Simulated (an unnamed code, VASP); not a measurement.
Two plane-wave programs on Ta2N

File INCAR:

```
SYSTEM = Ta2N
  PREC = Accurate
  ENCUT = 520
  EDIFF = 1E-6
  ISMEAR = 0
  SIGMA = 0.1
  LREAL = .False.
  LASPH = .True.
  NELM = 80
  ALGO = Normal
  ISIF = 2
  LWAVE = .False.
  LCHARG = .False.
  GGA = PE
  NBANDS = 20
```

The input KPOINTS:

```
regular mesh
0
Gamma
  15 15 8
  0 0 0
```

File POSCAR:

```
Ta2N
1.0
    3.1128615060      0.0000000000      0.0000000000
   -1.5564307530      2.6958171426      0.0000000000
    0.0000000000      0.0000000000      4.8698410000
Ta N
2 1
Direct
    0.6666666667      0.3333333333      0.7452890000
    0.3825344184      0.7137655585      0.2549492008
    0.0000000000      0.0000000000      0.0000000000
```

Input for the unnamed code:

```yaml
crystal:
  lattice:
    - [3.112861506, 0.0, 0.0]
    - [-1.556430753, 2.6958171426, 0.0]
    - [0.0, 0.0, 4.869841]
  atoms:
    - { symbol: Ta, position: [0.6666666667, 0.3333333333, 0.745289] }
    - { symbol: Ta, position: [0.3825344184, 0.7137655585, 0.2549492008] }
    - { symbol: "N", position: [0.0, 0.0, 0.0] }
basis:
  ecutwfc: 420
kpoints:
  mp_grid: { grid: [15, 15, 8] }
hamiltonian:
  xc: pbe
scf:
  occupations: { method: gaussian, width: 0.1 }
output:
  forces: true
  stress: true
  eigenvalues: true
  populations: true
```

Change from the starting cell: one atom moved.

Alike in both runs: task single point; functional PBE; k mesh 15 × 15 × 8; occupations gaussian, width 0.1 eV; no spin polarisation.

|  | VASP | unnamed code |
| --- | --- | --- |
| version | VASP 6.6.1 | unnamed code |
| potentials or method | VASP PAW PBE potentials, release 64 (Ta_pv, N) | scalar-relativistic, plane waves, PAW |
| plane-wave cutoff (eV) | 520 | 420 |
| valence electrons in the cell | 27 | 31 |

VASP gave:

| Quantity | Value |
| --- | --- |
| gap on the k mesh at the Fermi level (eV) | none |
| pressure (GPa) | 0.4 |
| traceless stress, the component that is largest in VASP (GPa) | -2.32 |
| rms of the force components (eV/Å) | 0.492 |

Task: Estimate the unnamed code's values.

Result: gap on the k mesh at the Fermi level (eV): none; pressure (GPa): 0.0; traceless stress, the component that is largest in VASP (GPa): -2.30; rms of the force components (eV/Å): 0.485.

Atom by atom the forces differ by 0.023 eV/Å (rms over components). A gap of «none» marks a metal or a gap that the smearing closes. The functional is the same, so the differences come from potentials, cutoffs and numerics. VASP's potentials hold 27 valence electrons a cell and the unnamed code's 31, so a difference there can come from the potentials and not from the codes.

Neither program's run includes spin-orbit coupling.
